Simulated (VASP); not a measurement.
**SnO: single point with RPBE**

SnO:

```xyz
4
Lattice="3.9125 0.0000 0.0000 0.0000 3.9125 0.0000 0.0000 0.0000 5.6587" Properties=species:S:1:pos:R:3 pbc="T T T"
Sn    1.9562    0.0000    4.4931
Sn    0.0000    1.9562    1.1656
O     0.0000    0.0000    0.0000
O     1.9562    1.9562    0.0000
```

```yaml
Program: VASP 6.6.1
Task: single point
Functional: RPBE
Potentials_or_basis: VASP PAW PBE potentials, release 64 (Sn_d, O_h)
Cutoff: 1340 eV
k_mesh: 7 × 7 × 6
Occupations: fermi-dirac, width 0.05 eV
Spin: no spin polarisation
```

- Pressure: 0.1 GPa
- Largest force: 0.066 eV/Å
- Band gap on the k mesh: 1.59 eV (least direct gap 1.79 eV)

Forces on the atoms (eV/Å):
```
Sn   0.000  0.000 -0.066
Sn   0.000  0.000  0.066
O    0.000  0.000  0.000
O    0.000  0.000  0.000
```

Stress tensor (GPa, compression positive):
```
0.09 0.00 0.00
0.00 0.09 0.00
0.00 0.00 0.17
```

Levels at points of the mesh, in eV from the valence-band top:
| k point | band 17 | band 18 | band 19 | band 20 | band 21 | band 22 | band 23 | band 24 |
| --- | --- | --- | --- | --- | --- | --- | --- | --- |
| (0.00, 0.00, 0.00) | -2.78 | -2.52 | -2.52 | 0.00 | 1.79 | 3.55 | 5.26 | 5.26 |
| (0.00, 0.00, 0.50) | -2.80 | -2.53 | -2.53 | -1.52 | 1.97 | 3.80 | 4.09 | 4.09 |

Run time: 5 min on 1 thread of AMD EPYC 7R13 Processor (Zen 3), on a shared host, peak memory 0.57 GiB.

Caveat: the PAW data sets were made with another functional, which shifts forces and pressure a little; spin-orbit coupling is left out, which moves the levels of the heavy elements. A k mesh can miss the band edges.
